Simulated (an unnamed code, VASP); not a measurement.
## Two plane-wave programs on TiO2

```
O Ti
1.0
     3.81120    0.00000    0.00000
     0.00000    3.81120    0.00000
     0.00000    0.00000   26.85825
O Ti
12 6
Direct
  0.00000 0.00000 0.25943
  0.50000 0.50000 0.29149
  0.50000 0.00000 0.34972
  0.00000 0.50000 0.38076
  0.50000 0.50000 0.43947
  0.00000 0.00000 0.47048
  0.00000 0.50000 0.52952
  0.50000 0.00000 0.56053
  0.00000 0.00000 0.61924
  0.50000 0.50000 0.65029
  0.50000 0.00000 0.70852
  0.00000 0.50000 0.74057
  0.50000 0.00000 0.27781
  0.50000 0.50000 0.36499
  0.00000 0.50000 0.45501
  0.00000 0.00000 0.54498
  0.50000 0.00000 0.63500
  0.50000 0.50000 0.72219
```

Alike in both runs: functional PBE; k mesh 5 × 5 × 1; occupations gaussian, width 0.03 eV; no spin polarisation.

The unnamed code relaxed the structure, and its values are those at the end. VASP's run is a single point on that final structure, the one shown.

```csv
,VASP,unnamed code
version,VASP 6.6.1,unnamed code
potentials or method,"VASP PAW PBE potentials, release 64 (O, Ti_sv)","scalar-relativistic, plane waves, PAW"
plane-wave cutoff (eV),520,600
valence electrons in the cell,144,144
```

The unnamed code gave:

* gap on the k mesh at the Fermi level (eV): 1.43
* least direct gap on the mesh (eV): 1.70
* rms of the force components (eV/Å): 0.017

Task: Which values does VASP return?

Result: gap on the k mesh at the Fermi level (eV): 1.40; least direct gap on the mesh (eV): 1.68; rms of the force components (eV/Å): 0.025.

With one functional, cell and mesh, what is left measures potentials, basis and numerics.

Run times:

- unnamed code: 23 s of wall time on 4 threads of an AMD EPYC 9R45 (Zen 5), started by `dft run input.yaml --threads 4 --pin off --max-ram 12288MiB --backend cpu --events-out ev --progress --plain --runs-dir out`.

Each run was timed once on a shared host, so it is rough. The unnamed code's time covers its whole relaxation, of 4 steps. The unnamed code was a development build. These times show the scale of the cost.
